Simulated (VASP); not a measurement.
Here is a VASP 6.6.1 calculation.

Contents of INCAR:

```
ALGO = Normal
EDIFF = 1E-7
ENCUT = 520
GGA = PE
ISIF = 2
ISMEAR = 0
LASPH = True
LCHARG = False
LREAL = False
LWAVE = False
NBANDS = 40
NELM = 100
PREC = Accurate
SIGMA = 0.1
```

File KPOINTS:

```
k-points
0
Gamma
  12 12 4
```

Contents of POSCAR:

```
Zr3TiB4
1.0
    3.1244220559      0.0000000000      0.0000000000
   -1.5622110279      2.7058288725      0.0000000000
    0.0000000000      0.0000000000     12.2559712376
Zr Ti B
3 1 4
Direct
    0.0000000000      0.0000000000      0.7273897435
    0.0000000000      0.0000000000      0.2726102565
    0.3333333333      0.6666666667      0.5000000000
    0.0000000000      0.0000000000      0.0000000000
    0.3333333333      0.6666666667      0.8702664525
    0.6666666667      0.3333333333      0.8699862997
    0.3333333333      0.6666666667      0.1297335475
    0.6666666667      0.3333333333      0.1300137003
```

Potentials or basis: VASP PAW PBE potentials, release 64 (Zr_sv, Ti_sv, B).

Command:

```bash
$ cat potpaw_PBE.64/Zr_sv/POTCAR potpaw_PBE.64/Ti_sv/POTCAR potpaw_PBE.64/B/POTCAR > POTCAR
$ mpirun -np 1 vasp_std > vasp.out
```

Problem. Predict the band gap on the k mesh.

Solution. Zero (bands 30 and 31 overlap by 0.79 eV).

Problem. Estimate the pressure.

Solution. 0.1 GPa.

Forces on the atoms (eV/Å):
```
Zr   0.000  0.000 -0.012
Zr   0.000  0.000  0.012
Zr   0.000  0.000  0.000
Ti   0.000  0.000  0.000
B    0.000  0.000  0.000
B    0.000  0.000  0.001
B    0.000  0.000  0.000
B    0.000  0.000 -0.001
```

Time and hardware: the PBE single point behind this (8 atoms in its input) took 2.6 min (wall time) on one MPI rank of Intel Xeon 6975P-C (Granite Rapids). The host was shared with other jobs, which can slow a run.
